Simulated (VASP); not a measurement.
# PbS in VASP: further runs, part 2 of 2

VASP 6.6.1. The steps go on from the part before.

## (3) Single point, PBEsol (equal xx and yy strain of +1 %)

INCAR reads:

```
SYSTEM = PbS
PREC     = Accurate       ! precision mode
ENCUT    = 520            ! plane-wave cutoff, eV
EDIFF    = 1E-6           ! SCF threshold, eV
ISMEAR   = -1             ! smearing method
SIGMA    = 0.01           ! smearing width, eV
LREAL    = .False.        ! projectors in reciprocal space
LASPH    = .True.         ! aspherical terms in the spheres
NELM     = 100            ! most SCF steps
ALGO     = Normal         ! electronic algorithm
ISIF     = 2              ! what is computed and relaxed
LWAVE    = .False.        ! write WAVECAR
LCHARG   = .True.         ! write CHGCAR
GGA      = PS             ! functional
LELF     = .True.         ! ELF
LVHAR    = .True.       
NBANDS   = 28             ! bands
```

KPOINTS reads:

```
regular mesh
0
Gamma
  7 7 3
  0 0 0
```

POSCAR reads:

```
PbS
1.0
    2.9699050000     -2.9290000000      0.0000000000
    2.9699050000      2.9290000000      0.0000000000
   -1.0908505000      0.0000000000     11.7092900000
Pb S
2 2
Direct
    0.7756000000      0.7756000000      0.6363800000
    0.2244000000      0.2244000000      0.3636200000
    0.2684000000      0.2684000000      0.5986000000
    0.7316000000      0.7316000000      0.4014000000
```

Potentials or basis: VASP PAW PBE potentials, release 64 (Pb_d, S).

Launch:

```
> cat potpaw_PBE.64/Pb_d/POTCAR potpaw_PBE.64/S/POTCAR > POTCAR
> mpirun -np 1 vasp_std > vasp.out
```

OUTCAR:

```text
SYSTEM = PbS
   PREC = Accurate
   ENCUT = 520
   EDIFF = 1E-6
   ISMEAR = -1
   LREAL = .False.
   LASPH = .True.
   NELM = 100
   ISIF = 2
   GGA = PS

 ion  position               nearest neighbor table
   1  0.776  0.776  0.636-   4 2.75   3 2.96   3 2.96   3 3.00   3 3.00
   2  0.224  0.224  0.364-   3 2.75   4 2.96   4 2.96   4 3.00   4 3.00
   3  0.268  0.268  0.599-   2 2.75   1 2.96   1 2.96   1 3.00   1 3.00
   4  0.732  0.732  0.401-   1 2.75   2 2.96   2 2.96   2 3.00   2 3.00

  LATTYP: Found a base centered monoclinic cell.
 ALAT       =     5.9398100000
 B/A-ratio  =     0.9862268322
 C/A-ratio  =     1.9798600712
 COS(beta)  =    -0.0927594542

  Lattice vectors:

 A1 = (   2.9699050000,  -2.9290000000,   0.0000000000)
 A2 = (   2.9699050000,   2.9290000000,   0.0000000000)
 A3 = (  -1.0908505000,   0.0000000000,  11.7092900000)

Analysis of symmetry for initial positions (statically):
=====================================================================
 Subroutine PRICEL returns:
 Original cell was already a primitive cell.

 Routine SETGRP: Setting up the symmetry group for a
 base centered monoclinic supercell.

 Subroutine GETGRP returns: Found  4 space group operations
 (whereof  4 operations were pure point group operations)
 out of a pool of  4 trial point group operations.

The static configuration has the point symmetry C_2h.

Analysis of symmetry for dynamics (positions and initial velocities):
=====================================================================
 Subroutine PRICEL returns:
 Original cell was already a primitive cell.

 Routine SETGRP: Setting up the symmetry group for a
 base centered monoclinic supercell.

 Subroutine GETGRP returns: Found  4 space group operations
 (whereof  4 operations were pure point group operations)
[... 120 lines left out ...]
   EFERMI =   0.00;   METHOD = LEGACY
   ISMEAR =    -1;   SIGMA  =   0.01  broadening in eV -4-tet -1-fermi 0-gaus
   EFERMI_NEDOS =   21; number of points for ismear=-14 and -15
   IALGO  =     38    algorithm
   IMIX   =      4    mixing-type and parameters
     AMIX     =   0.40;   BMIX     =  1.00
     AMIX_MAG =   1.60;   BMIX_MAG =  1.00
  volume/ion in A,a.u.               =      50.93       343.68
  Fermi-wavevector in a.u.,A,eV,Ry     =   0.951526  1.798123 12.318739  0.905402
  Thomas-Fermi vector in A             =   2.080004
   LORBIT       =      0    0 simple, 1 ext, 2 COOP (PROOUT), +10 PAW based schemes
   GGA     = PS    functional components
   LHFCALC =     F    Hartree Fock is set to
   AEXX    =    0.0000 exact exchange contribution
   IVDW    =     0    specifies the selected vdW correction
   LEPSILON=     F    determine dielectric tensor
   LRPA    =     F    only Hartree local field effects (RPA)
 non-spin polarized calculation
  energy-cutoff  :      520.00
  volume of cell :      203.71
 maximum number of plane-waves:      5508
   NGX = 15   NGY = 15   NGZ = 43

 number of electron      40.0000016 magnetization

 Free energy of the ion-electron system (eV)
  ---------------------------------------------------
  ext. energy  EPLUGINS =         0.00000000
  ---------------------------------------------------
  free energy    TOTEN  =       -18.39625467 eV

  energy without entropy =      -18.39625467  energy(sigma->0) =      -18.39625467

 E-fermi :   0.6895     XC(G=0):  -5.8996

 val. band max:        0.4774989446   @ k =   0.0000   0.0000   0.0000
 cond. band min:       1.8462932658   @ k =   0.0000   0.0000   0.3333
 fundamental gap:      1.3687943212
 Fermi energy:         0.6895179475

 k-point     1 :       0.0000    0.0000    0.0000
  band No.  band energies     occupation
      1     -15.7813      2.00000
      2     -15.7052      2.00000
      3     -15.7005      2.00000
      4     -15.6966      2.00000
      5     -15.6680      2.00000
      6     -15.6631      2.00000
[... 733 lines left out ...]
     27       5.6272      0.00000
     28       7.0709      0.00000

 [... further k-points ...]

------------------------ aborting loop because EDIFF is reached ----------------------------------------

  FORCE on cell =-STRESS in cart. coord.  units (eV):
  Direction    XX          YY          ZZ          XY          YZ          ZX
  --------------------------------------------------------------------------------------
  -------------------------------------------------------------------------------------
  Total       -2.1214633     -1.1658649     -2.9378536      0.0000000      0.0000000     -0.0126163
  in kB      -16.6849004     -9.1693030    -23.1056532      0.0000000      0.0000000     -0.0992250
  external PRESSURE =     -16.3199522 kB  Pullay stress =       0.0000000 kB

 VOLUME and BASIS-vectors are now :
 -----------------------------------------------------------------------------
  energy-cutoff  :      520.00
  volume of cell :      203.71
      direct lattice vectors                 reciprocal lattice vectors
     2.969905000 -2.929000000  0.000000000     0.168355553 -0.170706726  0.015684191
     2.969905000  2.929000000  0.000000000     0.168355553  0.170706726  0.015684191
    -1.090850500  0.000000000 11.709290000     0.000000000  0.000000000  0.085402275

 POSITION                                       TOTAL-FORCE (eV/Angst)
 -----------------------------------------------------------------------------------
      3.91272      0.00000      7.45156        -0.001174      0.000000     -0.770336
      0.93624      0.00000      4.25773         0.001174      0.000000      0.770336
      0.94126      0.00000      7.00918        -0.004591      0.000000     -0.184506
      3.90770      0.00000      4.70011         0.004591      0.000000      0.184506
 -----------------------------------------------------------------------------------
    total drift:                                0.000000      0.000000      0.000000

  FREE ENERGIE OF THE ION-ELECTRON SYSTEM (eV)
  ---------------------------------------------------
  free  energy   TOTEN  =       -18.3962546708 eV

  energy  without entropy=      -18.3962546708  energy(sigma->0) =      -18.39625467
```

Run time: 2.1 min. Hardware: 1 thread of AMD EPYC 9R45 (Zen 5), shared host; peak memory 0.39 GiB.

What came out:

```yaml
Free_energy: -18.3963 eV
Largest_force: 0.770 eV/Å
Band_gap_on_the_k_mesh: 1.37 eV
```

Forces in eV/Å, atoms in the order of the input:
```
Pb  -0.001  0.000 -0.770
Pb   0.001  0.000  0.770
S   -0.005  0.000 -0.185
S    0.005  0.000  0.185
```

Levels at points of the mesh, in eV from the valence-band top:
| k point | band 18 | band 19 | band 20 | band 21 | band 22 | band 23 |
| --- | --- | --- | --- | --- | --- | --- |
| (0.00, 0.00, 0.00) | -1.36 | -1.24 | 0.00 | 1.46 | 3.19 | 4.90 |

Caveat: the cell differs from its parent crystal (equal xx and yy strain of +1 %); there is no dipole correction, which matters where the two faces differ; the PAW data sets were made with another functional, which shifts forces and pressure a little; spin-orbit coupling is left out, which moves the levels of the heavy elements.

## (4) Single point, PBEsol (equal xx and yy strain of +3 %)

INCAR reads:

```
SYSTEM = PbS
  ALGO = Normal
  EDIFF = 1E-6
  ENCUT = 520
  GGA = PS
  ISIF = 2
  ISMEAR = -1
  LASPH = .TRUE.
  LCHARG = .FALSE.
  LREAL = .FALSE.
  LWAVE = .FALSE.
  NBANDS = 28
  NELM = 80
  PREC = Accurate
  SIGMA = 0.01
```

KPOINTS reads:

```
k-points
0
G
  7 7 3
  0 0 0
```

POSCAR reads:

```
PbS
1.0
    3.0287150000     -2.9870000000      0.0000000000
    3.0287150000      2.9870000000      0.0000000000
   -1.1124515000      0.0000000000     11.7092900000
Pb S
2 2
Direct
    0.7756000000      0.7756000000      0.6363800000
    0.2244000000      0.2244000000      0.3636200000
    0.2684000000      0.2684000000      0.5986000000
    0.7316000000      0.7316000000      0.4014000000
```

Launch:

```
> cat potpaw_PBE.64/Pb_d/POTCAR potpaw_PBE.64/S/POTCAR > POTCAR
> mpirun -np 1 vasp_std > vasp.out
```

Wall time 1.9 min (1 thread of AMD EPYC 9R45 (Zen 5), shared host); peak memory 0.39 GiB.

The run converged. Its results:

| Quantity | Value |
| --- | --- |
| Free energy | -18.3007 eV |
| Largest force | 0.940 eV/Å |
| Band gap on the k mesh | 1.55 eV |

Forces in eV/Å, atoms in the order of the input:
```
Pb   0.000  0.000 -0.940
Pb   0.000  0.000  0.940
S   -0.006  0.000 -0.176
S    0.006  0.000  0.176
```

Levels at points of the mesh, in eV from the valence-band top:
| k point | band 18 | band 19 | band 20 | band 21 | band 22 | band 23 |
| --- | --- | --- | --- | --- | --- | --- |
| (0.00, 0.00, 0.00) | -1.17 | -1.06 | 0.00 | 1.65 | 3.30 | 4.78 |

Caveat: the cell differs from its parent crystal (equal xx and yy strain of +3 %); there is no dipole correction, which matters where the two faces differ; the PAW data sets were made with another functional, which shifts forces and pressure a little; spin-orbit coupling is left out, which moves the levels of the heavy elements.

## (5) Summary

| cell | gap on the mesh (eV) | largest force (eV/Å) |
| --- | --- | --- |
| a = 4.047, b = 4.047, c = 11.757 Å, angles 93.7, 93.7, 89.2°, 4 atoms | 1.08 | 0.46 |
| a = 4.171, b = 4.171, c = 11.760 Å, angles 93.8, 93.8, 89.2°, 4 atoms | 1.37 | 0.77 |
| a = 4.254, b = 4.254, c = 11.762 Å, angles 93.9, 93.9, 89.2°, 4 atoms | 1.55 | 0.94 |

Alike in all rows: task single point; level PBEsol; potentials or basis VASP PAW PBE potentials, release 64 (Pb_d, S); no spin polarisation; k mesh 7 × 7 × 3; cutoff (eV) 520; smearing fermi-dirac 0.01 eV.

Caveats: there is no dipole correction, which matters where the two faces differ; the PAW data sets were made with another functional, which shifts forces and pressure a little; spin-orbit coupling is left out, which moves the levels of the heavy elements.

Absolute energies hang on the potentials; compare differences alone.
